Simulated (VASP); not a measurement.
The system is SrCl2.

```xyz
3
Lattice="4.4072 0.0000 0.0000 -2.2036 3.8168 0.0000 0.0000 0.0000 5.5961" Properties=species:S:1:pos:R:3 pbc="T T T"
Sr    0.0000    0.0000    0.0000
Cl    0.0000    2.5445    1.3917
Cl    2.2036    1.2723    4.2044
```

Base run:

- Program: VASP 6.6.1
- Functional: PBE
- Potentials or basis: VASP PAW PBE potentials, release 64 (Sr_sv, Cl)
- Cutoff: 500 eV
- k mesh: 6 × 6 × 4, shifted
- Occupations: gaussian, width 0.01 eV
- Spin: no spin polarisation

Its results: band gap on the k mesh 5.42 eV; pressure 1.3 GPa; largest force 0.024 eV/Å.

Q: The run is repeated on the same cell with these changes: k mesh from 6 × 6 × 4, shifted to 8 × 8 × 1, through Γ. What comes out?

A: Band gap on the k mesh 5.16 eV; pressure 1.1 GPa; largest force 0.026 eV/Å.

Caveats: some runs use coarse meshes; a shifted mesh leaves out Γ, where band edges can lie (at least some runs).

A k mesh can miss the band edges.

Of two timed runs behind this (PBE single point; inputs of 3 atoms), the shorter took 30 s of wall time and the longer 49 s, on one MPI rank of Intel Xeon 8259CL. Launch command: `mpirun -np 1 vasp_std > vasp.out`. The hosts were shared, so the times are rough.
